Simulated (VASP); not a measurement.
# Ba7Zn4N8 (a cell with a defect) in VASP: single point with LDA

Aim: the single point of Ba7Zn4N8 (a cell with a defect) with LDA.

Everything below comes from runs of VASP 6.6.1. Logs are shortened: lines on timing, memory, paths and dates and some standing lists are left out, and cuts for length are marked.

## Step 1: The cell of the first run

The cell holds a defect, 19 atoms: a = 8.248 Å, b = 8.248 Å, c = 7.109 Å, α = 73.14°, β = 73.14°, γ = 90.00°.

## Step 2: Single point, LDA

Contents of INCAR:

```
PREC = Accurate ; ENCUT = 520
EDIFF = 1E-7 ; ISMEAR = 0
SIGMA = 0.1 ; LREAL = Auto
LASPH = True ; NELM = 100
ALGO = Normal ; ISIF = 2
LWAVE = False ; LCHARG = True
LELF = True ; LVHAR = True
NBANDS = 94
```

Contents of KPOINTS:

```
regular mesh
0
Gamma
  2 2 2
```

Contents of POSCAR:

```
Ba7Zn4N8
1.0
    0.0000000000      8.2478060000     -0.0000003200
    8.2478060000      0.0000000000     -0.0000003200
    2.0619512500      2.0619512500     -6.4833271600
Ba Zn N
7 4 8
Direct
    0.1760153706      0.1725174707      0.3045810954
    0.3218354790      0.3724031088      0.6384018075
    0.3289703097      0.8247544006      0.6841401832
    0.6661877779      0.1645674682      0.3287533826
    0.8321385658      0.3213047756      0.6935476986
    0.7350642918      0.6757741000      0.3202793099
    0.8460557140      0.8278551162      0.6879729118
    0.0085918091      0.0160132980     -0.0042433472
   -0.0145829413      0.4769649928      0.0246040109
    0.4990298877     -0.0032960642      0.0106730448
    0.5075403738      0.4944770210     -0.0153885988
    0.0717528760      0.0724235998      0.7183410368
    0.4478977330      0.4012721213      0.2571139304
    0.0441283733      0.5552596972      0.7524289131
    0.4439117025      0.9565156605      0.2838114608
    0.5674849629      0.0495988730      0.7351226747
    0.9112558821      0.3969215246      0.3007555431
    0.5729309832      0.5767852203      0.7065217471
    0.9270872560      0.9589216614      0.2722189322
```

Potentials or basis: VASP PAW LDA potentials, release 64 (Ba_sv, Zn, N).

On the command line:

```
$ cat potpaw_LDA.64/Ba_sv/POTCAR potpaw_LDA.64/Zn/POTCAR potpaw_LDA.64/N/POTCAR > POTCAR
$ mpirun -np 1 vasp_std > vasp.out
```

OUTCAR:

```text
PREC = Accurate
   ENCUT = 520
   EDIFF = 1E-7
   ISMEAR = 0
   LREAL = Auto
   LASPH = True
   NELM = 100
   ISIF = 2

 ion  position               nearest neighbor table
   1  0.176  0.173  0.305-  12 2.68  19 2.81  13 2.81  15 2.84  17 2.86   9 3.41   8 3.43  10 3.48
                            11 3.55   2 3.70   7 3.76   3 3.82   5 3.82   4 4.10   4 4.16   2 4.33
   2  0.322  0.372  0.638-  13 2.54  14 2.79  18 2.90  12 3.03   9 3.60  11 3.61   8 3.69   1 3.70
                             4 3.80   3 3.84   6 3.90   5 3.95   1 4.33   5 4.35   3 4.44
   3  0.329  0.825  0.684-  15 2.61  16 2.87  18 2.87  12 2.95  14 3.07  11 3.55   8 3.61  10 3.63
                             4 3.71   9 3.76   1 3.82   2 3.84   7 3.98   6 4.03   7 4.27   2 4.44
   4  0.666  0.165  0.329-  16 2.64  15 2.66  13 2.70  17 2.71  19 2.75   9 3.42  10 3.54   8 3.59
                            11 3.62   3 3.71   5 3.78   2 3.80   7 3.81   6 4.09   1 4.10   5 4.12
   5  0.832  0.321  0.694-  17 2.56  14 2.80  12 2.85  18 3.00  16 3.02   8 3.43  11 3.46   9 3.50
                            10 3.56   6 3.60   4 3.78   1 3.82   2 3.95   7 4.08   4 4.12   7 4.17
   6  0.735  0.676  0.320-  18 2.56  19 2.70  17 2.74   9 3.29   8 3.39   7 3.54   5 3.60  10 3.84
                             2 3.90   3 4.03   4 4.09   7 4.12   4 4.24
   7  0.846  0.828  0.688-  19 2.71  14 2.79  12 2.84  16 2.94  18 3.01   6 3.54   8 3.56   9 3.61
                            11 3.61  10 3.67   1 3.76   4 3.81   3 3.98   5 4.08   6 4.12   5 4.17
   8  0.009  0.016  0.996-  19 1.80  12 1.80   6 3.39   5 3.43   1 3.43   7 3.56   4 3.59   3 3.61
                             2 3.69
   9  0.985  0.477  0.025-  14 1.77  17 1.79   6 3.29   1 3.41   4 3.42   5 3.50   2 3.60   7 3.61
                             3 3.76
  10  0.499  0.997  0.011-  15 1.79  16 1.79   1 3.48   4 3.54   5 3.56   3 3.63   7 3.67   6 3.84

  11  0.508  0.494  0.985-  13 1.78  18 1.81   5 3.46   1 3.55   3 3.55   7 3.61   2 3.61   4 3.62

  12  0.072  0.072  0.718-   8 1.80   1 2.68   7 2.84   5 2.85   3 2.95   2 3.03
  13  0.448  0.401  0.257-  11 1.78   2 2.54   4 2.70   1 2.81
  14  0.044  0.555  0.752-   9 1.77   7 2.79   2 2.79   5 2.80   3 3.07
  15  0.444  0.957  0.284-  10 1.79   3 2.61   4 2.66   1 2.84
  16  0.567  0.050  0.735-  10 1.79   4 2.64   3 2.87   7 2.94   5 3.02
  17  0.911  0.397  0.301-   9 1.79   5 2.56   4 2.71   6 2.74   1 2.86
  18  0.573  0.577  0.707-  11 1.81   6 2.56   3 2.87   2 2.90   5 3.00   7 3.01
  19  0.927  0.959  0.272-   8 1.80   6 2.70   7 2.71   4 2.75   1 2.81

  LATTYP: Found a base centered monoclinic cell.
 ALAT       =    11.6641591050
 B/A-ratio  =     1.0000000000
 C/A-ratio  =     0.6094674378
 COS(beta)  =    -0.4101941871

  Lattice vectors:

 A1 = (   0.0000000000,  -8.2478060000,   0.0000003200)
 A2 = (  -8.2478060000,   0.0000000000,   0.0000003200)
 A3 = (   2.0619512500,   2.0619512500,  -6.4833271600)

Analysis of symmetry for initial positions (statically):
=====================================================================
 Subroutine PRICEL returns:
 Original cell was already a primitive cell.

 Routine SETGRP: Setting up the symmetry group for a
 base centered monoclinic supercell.

 Subroutine GETGRP returns: Found  1 space group operations
 (whereof  1 operations were pure point group operations)
 out of a pool of  4 trial point group operations.

The static configuration has the point symmetry C_1 .

Analysis of symmetry for dynamics (positions and initial velocities):
=====================================================================
 Subroutine PRICEL returns:
 Original cell was already a primitive cell.

 Routine SETGRP: Setting up the symmetry group for a
 base centered monoclinic supercell.

 Subroutine GETGRP returns: Found  1 space group operations
 (whereof  1 operations were pure point group operations)
 out of a pool of  4 trial point group operations.

The dynamic configuration has the point symmetry C_1 .

 Subroutine INISYM returns: Found  1 space group operations
 (whereof  1 operations are pure point group operations),
 and found     1 'primitive' translations

----------------------------------------------------------------------------------------

                                     Primitive cell

  volume of cell :     441.0368

  direct lattice vectors                    reciprocal lattice vectors
     0.000000000  8.247806000 -0.000000320     0.000000001  0.121244366  0.038560444
     8.247806000  0.000000000 -0.000000320     0.121244366  0.000000001  0.038560444
     2.061951250  2.061951250 -6.483327160    -0.000000006 -0.000000006 -0.154241796

  length of vectors
     8.247806000  8.247806000  7.108925163     0.127228551  0.127228551  0.154241796

  position of ions in fractional coordinates (direct lattice)
     0.176015371  0.172517471  0.304581095
     0.321835479  0.372403109  0.638401808
     0.328970310  0.824754401  0.684140183
     0.666187778  0.164567468  0.328753383
     0.832138566  0.321304776  0.693547699
     0.735064292  0.675774100  0.320279310
[... 11 lines left out ...]
     0.572930983  0.576785220  0.706521747
     0.927087256  0.958921661  0.272218932

  ion indices of the primitive-cell ions
   primitive index   ion index
                 1           1
                 2           2
                 3           3
                 4           4
                 5           5
                 6           6
[... 11 lines left out ...]
                18          18
                19          19

----------------------------------------------------------------------------------------

 KPOINTS: regular mesh

Automatic generation of k-mesh.
 Grid dimensions read from file:
 generate k-points for:    2    2    2

 Generating k-lattice:

  Cartesian coordinates                     Fractional coordinates (reciprocal lattice)
     0.000000001  0.060622183  0.019280222     0.500000000  0.000000000  0.000000000
     0.060622183  0.000000001  0.019280222     0.000000000  0.500000000  0.000000000
    -0.000000003 -0.000000003 -0.077120898     0.000000000  0.000000000  0.500000000

  Length of vectors
     0.063614276  0.063614276  0.077120898

  Shift w.r.t. Gamma in fractional coordinates (k-lattice)
     0.000000000  0.000000000  0.000000000

 Subroutine IBZKPT returns following result:
 ===========================================

 Found      8 irreducible k-points:

 Following reciprocal coordinates:
            Coordinates               Weight
  0.000000  0.000000  0.000000      1.000000
  0.500000  0.000000 -0.000000      1.000000
  0.000000  0.500000 -0.000000      1.000000
  0.500000  0.500000 -0.000000      1.000000
  0.000000  0.000000  0.500000      1.000000
  0.500000  0.000000  0.500000      1.000000
  0.000000  0.500000  0.500000      1.000000
  0.500000  0.500000  0.500000      1.000000
   k-points           NKPTS =      8   k-points in BZ     NKDIM =      8   number of bands    NBANDS=     94
   number of dos      NEDOS =    301   number of ions     NIONS =     19
   total plane-waves  NPLWV = 221184
   dimension x,y,z NGX =    64 NGY =   64 NGZ =   54
   dimension x,y,z NGXF=   128 NGYF=  128 NGZF=  108
   ions per type =               7   4   8
   NGX,Y,Z   is equivalent  to a cutoff of  12.90, 12.90, 12.63 a.u.
   NGXF,Y,Z  is equivalent  to a cutoff of  25.80, 25.80, 25.26 a.u.
 SYSTEM =  unknown system
   PREC   = accura    normal or accurate (medium, high low for compatibility)
   ISTART =      0    job   : 0-new  1-cont  2-samecut
   ICHARG =      2    charge: 1-file 2-atom 10-const
   ISPIN  =      1    spin polarized calculation?
   LNONCOLLINEAR =      F non collinear calculations
   LSORBIT =      F    spin-orbit coupling
   LASPH  =      T    aspherical Exc in radial PAW
   ENCUT  =  520.0 eV  38.22 Ry    6.18 a.u.  15.34 15.34 13.22*2*pi/ulx,y,z
   NELM   =    100;   NELMIN=  2; NELMDL= -5     # of ELM steps
   EDIFF  = 0.1E-06   stopping-criterion for ELM
   LREAL  =      T    real-space projection
   EDIFFG = 0.1E-05   stopping-criterion for IOM
   NSW    =      0    number of steps for IOM
   IBRION =     -1    ionic relax: 0-MD 1-quasi-New 2-CG
   NFREE  =      0    steps in history (QN), initial steepest desc. (CG)
   ISIF   =      2    stress and relaxation
   ISYM   =      2    0-nonsym 1-usesym 2-fastsym
   POTIM  = 0.5000    time-step for ionic-motion
   TEBEG  =    0.0;   TEEND  =   0.0 temperature during run
   PSTRESS=    0.0 pullay stress
   NELECT =     158.0000    total number of electrons
   NUPDOWN=      -1.0000    fix difference up-down
   EMIN   =  10.00;   EMAX   =-10.00  energy-range for DOS
   EFERMI =   0.00;   METHOD = LEGACY
   ISMEAR =     0;   SIGMA  =   0.10  broadening in eV -4-tet -1-fermi 0-gaus
   EFERMI_NEDOS =   21; number of points for ismear=-14 and -15
   IALGO  =     38    algorithm
   IMIX   =      4    mixing-type and parameters
     AMIX     =   0.40;   BMIX     =  1.00
     AMIX_MAG =   1.60;   BMIX_MAG =  1.00
  volume/ion in A,a.u.               =      23.21       156.65
  Fermi-wavevector in a.u.,A,eV,Ry     =   1.162703  2.197191 18.393432  1.351879
  Thomas-Fermi vector in A             =   2.299261
   LORBIT       =      0    0 simple, 1 ext, 2 COOP (PROOUT), +10 PAW based schemes
   GGA     = CA    functional components
   LHFCALC =     F    Hartree Fock is set to
   AEXX    =    0.0000 exact exchange contribution
   IVDW    =     0    specifies the selected vdW correction
   LEPSILON=     F    determine dielectric tensor
   LRPA    =     F    only Hartree local field effects (RPA)
 non-spin polarized calculation
 Gauss-broadening in eV      SIGMA  =   0.10
  energy-cutoff  :      520.00
  volume of cell :      441.04
 maximum number of plane-waves:     11927
 NGX is ok and might be reduce to    64
   NGX = 31   NGY = 31   NGZ = 27

 number of electron     158.0000002 magnetization

 Free energy of the ion-electron system (eV)
  ---------------------------------------------------
  ext. energy  EPLUGINS =         0.00000000
  ---------------------------------------------------
  free energy    TOTEN  =      -101.34473819 eV

  energy without entropy =     -101.28530995  energy(sigma->0) =     -101.31502407

 E-fermi :   1.4233     XC(G=0):  -9.4264

 val. band max:        1.4125694965   @ k =   0.5000   0.5000  -0.0000
 cond. band min:       1.4310405312   @ k =   0.5000   0.5000   0.5000
 fundamental gap:      0.0184710347
 Fermi energy:         1.4233499323

 k-point     1 :       0.0000    0.0000    0.0000
  band No.  band energies     occupation
      1     -25.4223      2.00000
      2     -25.2971      2.00000
      3     -25.2733      2.00000
      4     -25.1487      2.00000
      5     -25.1119      2.00000
      6     -24.9689      2.00000
[... 83 lines left out ...]
     90       5.0354      0.00000
     91       5.1817      0.00000

 k-point     2 :       0.5000    0.0000   -0.0000
  band No.  band energies     occupation
      1     -25.4149      2.00000
      2     -25.3082      2.00000
      3     -25.2666      2.00000
      4     -25.1505      2.00000
      5     -25.1135      2.00000
      6     -24.9685      2.00000
[... 553 lines left out ...]
     90       4.9069      0.00000
     91       5.0027      0.00000

 k-point     8 :       0.5000    0.5000    0.5000
  band No.  band energies     occupation
      1     -25.3892      2.00000
      2     -25.3093      2.00000
      3     -25.2842      2.00000
      4     -25.1573      2.00000
      5     -25.1124      2.00000
      6     -24.9693      2.00000
[... 83 lines left out ...]
     90       4.9665      0.00000
     91       5.2451      0.00000
 [bands above 91 left out]

------------------------ aborting loop because EDIFF is reached ----------------------------------------

  FORCE on cell =-STRESS in cart. coord.  units (eV):
  Direction    XX          YY          ZZ          XY          YZ          ZX
  --------------------------------------------------------------------------------------
  -------------------------------------------------------------------------------------
  Total       -3.9436839     -5.6002182     -2.0708544     -0.1446755     -0.7661903     -0.4347140
  in kB      -14.3264264    -20.3442055     -7.5229008     -0.5255702     -2.7833796     -1.5792084
  external PRESSURE =     -14.0645109 kB  Pullay stress =       0.0000000 kB

 VOLUME and BASIS-vectors are now :
 -----------------------------------------------------------------------------
  energy-cutoff  :      520.00
  volume of cell :      441.04
      direct lattice vectors                 reciprocal lattice vectors
     0.000000000  8.247806000 -0.000000320     0.000000001  0.121244366  0.038560444
     8.247806000  0.000000000 -0.000000320     0.121244366  0.000000001  0.038560444
     2.061951250  2.061951250 -6.483327160    -0.000000006 -0.000000006 -0.154241796

 POSITION                                       TOTAL-FORCE (eV/Angst)
 -----------------------------------------------------------------------------------
      2.05092      2.07977     -1.97470        -0.017919      0.034447      0.117866
      4.38786      3.97079     -4.13897        -0.029985     -0.008715     -0.241448
      8.21308      4.12395     -4.43551        -0.007118     -0.033125     -0.231056
      2.03519      6.17246     -2.13142         0.055047      0.062123      0.082273
      4.08012      8.29338     -4.49650         0.090621      0.027137     -0.174450
      6.23405      6.72307     -2.07648        -0.018132     -0.756354      0.432085
[... 11 lines left out ...]
      6.21403      6.18224     -4.58061        -0.008724     -0.037192     -0.006646
      8.47030      8.20774     -1.76489        -0.085989     -0.001830     -0.087903
 -----------------------------------------------------------------------------------
    total drift:                                0.001771      0.000339     -0.000759

  FREE ENERGIE OF THE ION-ELECTRON SYSTEM (eV)
  ---------------------------------------------------
  free  energy   TOTEN  =      -101.3447381897 eV

  energy  without entropy=     -101.2853099535  energy(sigma->0) =     -101.31502407
```

Run time: 30 min. Hardware: 1 thread of AMD EPYC 7R43 (Zen 3), shared host; peak memory 0.45 GiB.

Results:

```yaml
Free_energy: -101.3447 eV
Pressure: -1.4 GPa
Largest_force: 0.871 eV/Å
Band_gap_on_the_k_mesh: zero (bands 79 and 80 overlap by 0.19 eV)
```

Forces on the atoms (eV/Å):
```
Ba  -0.018  0.034  0.118
Ba  -0.030 -0.009 -0.241
Ba  -0.007 -0.033 -0.231
Ba   0.055  0.062  0.082
Ba   0.091  0.027 -0.174
Ba  -0.018 -0.756  0.432
Ba  -0.095  0.075  0.151
Zn  -0.063  0.000  0.000
Zn   0.050  0.090 -0.093
Zn  -0.036  0.076 -0.007
Zn   0.049  0.033 -0.009
N    0.037  0.064  0.046
N    0.121  0.061  0.049
N    0.048  0.164  0.066
N   -0.158  0.085 -0.055
N    0.015  0.039  0.031
N    0.053  0.027 -0.068
N   -0.009 -0.037 -0.007
N   -0.086 -0.002 -0.088
```

Stress tensor (GPa, compression positive):
```
-1.43 -0.05 -0.16
-0.05 -2.03 -0.28
-0.16 -0.28 -0.75
```

Caveat: the k points lie up to 0.48 Å⁻¹ apart; spin-orbit coupling is left out, which moves the levels of the heavy elements.
